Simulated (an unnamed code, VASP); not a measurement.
**One calculation of WC, two programs**

```
W C
1.0
     2.90050    0.00000    0.00000
    -1.45025    2.51191    0.00000
     0.00000    0.00000    2.82900
W C
1 1
Direct
  0.00000 0.00000 0.00000
  0.66667 0.33333 0.50000
```

Alike in both runs: task single point; functional PBE; k mesh 14 × 14 × 13; occupations fermi-dirac, width 0.05 eV; no spin polarisation.

```csv
,VASP,unnamed code
version,VASP 6.6.1,unnamed code
potentials or method,"VASP PAW PBE potentials, release 64 (W_sv, C), cutoff 520 eV","all-electron LAPW, scalar-relativistic"
```

The unnamed code gave:

- pressure (GPa): 8.6
- traceless stress, the component that is largest in VASP (GPa): 0.53

Problem. Estimate VASP's values.

Solution. Pressure (GPa): 9.7; traceless stress, the component that is largest in VASP (GPa): 0.74.

The unnamed code ran all-electron here, and VASP with PAW potentials.

Neither program's run includes spin-orbit coupling.
